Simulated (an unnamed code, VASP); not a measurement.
**Two plane-wave programs on Ag**

```xyz
1
Lattice="0.0000 2.0431 2.0125 2.0431 0.0000 2.0125 2.0431 2.0431 0.0000" Properties=species:S:1:pos:R:3 pbc="T T T"
Ag    0.0000    0.0000    0.0000
```

Change from the starting cell: strain +0.000 along x and y, -0.015 along z, atoms carried along.

Alike in both runs: task single point; functional PBE; k mesh 20 × 20 × 20; occupations gaussian, width 0.15 eV; no spin polarisation.

|  | VASP | unnamed code |
| --- | --- | --- |
| version | VASP 6.6.1 | unnamed code |
| potentials or method | VASP PAW PBE potentials, release 64 (Ag) | scalar-relativistic, plane waves, PAW |
| plane-wave cutoff (eV) | 520 | 420 |
| valence electrons in the cell | 11 | 19 |

```tsv
	VASP	unnamed code	unnamed code less VASP
gap on the k mesh at the Fermi level (eV)	none	none	-
pressure (GPa)	6.3	6.5	+0.19
traceless stress, the component that is largest in VASP (GPa)	0.39	0.40	+0.005
```

A gap of «none» marks a metal or a gap that the smearing closes. VASP's potentials hold 11 valence electrons a cell and the unnamed code's 19, so a difference there can come from the potentials and not from the codes.

Cost of the runs:

|  | VASP | unnamed code |
| --- | --- | --- |
| wall time | not given | 7.2 s |
| run on | 1 core | 1 thread |
| processor | Intel Xeon Platinum 8488C (Sapphire Rapids) | Intel Xeon Platinum 8259CL (Skylake/Cascade Lake) |
| launch command | `mpirun -np 1 vasp_std > vasp.out` | `dft run input.yaml --threads 1 --pin off --max-ram 2560MiB --backend cpu --events-out ev --progress --plain --runs-dir out` |

Each run was timed once on a host shared with other jobs, which can slow it. A run may also have computed things that aren't shown. The unnamed code was a development build. These times show the scale of the cost.
